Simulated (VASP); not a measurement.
GaBiPt, 12 atoms in the cell. The structure is orthorhombic, space group Pnma (No. 62). Conventional cell: a = 7.235 Å, b = 4.056 Å, c = 8.103 Å, α = 90.00°, β = 90.00°, γ = 90.00°. Bi (site symmetry m) has 6 Pt at 2.88 to 4.15 Å and 6 Ga at 3.18 to 3.53 Å and 6 Bi at 3.45 to 4.06 Å within 4.2 Å. Ga (site symmetry m) has 4 Pt at 2.60 to 2.73 Å and 2 Ga at 3.02 Å and 6 Bi at 3.18 to 3.53 Å within 3.6 Å. Within 3.4 Å of Pt (site symmetry m) lie 4 Ga at 2.60 to 2.73 Å and 5 Bi at 2.88 to 3.14 Å. 

* Program: VASP 6.6.1
* Task: single point
* Functional: PBEsol
* Potentials or basis: VASP PAW PBE potentials, release 64 (Bi_d, Ga_d, Pt)
* Cutoff: 500 eV
* k mesh: 4 × 8 × 4
* Occupations: gaussian, width 0.05 eV
* Spin: no spin polarisation
* Dipole correction: no
* Further INCAR settings: ALGO = Normal; EDIFF = 1e-06; NBANDS = 88

Potentials or basis: VASP PAW PBE potentials, release 64 (Bi_d, Ga_d, Pt).

The run is started by

```console
$ cat potpaw_PBE.64/Bi_d/POTCAR potpaw_PBE.64/Ga_d/POTCAR potpaw_PBE.64/Pt/POTCAR > POTCAR
$ mpirun -np 1 vasp_std > vasp.out
```

Hardware: 1 thread of Oxide Virtual Turin-like Processor, on a shared host.

Task: How long does it take, and how much memory?

Result: Run time: 18 min on 1 thread of Oxide Virtual Turin-like Processor, on a shared host, peak memory 0.73 GiB. Counts: scf iterations 13, k points 45.
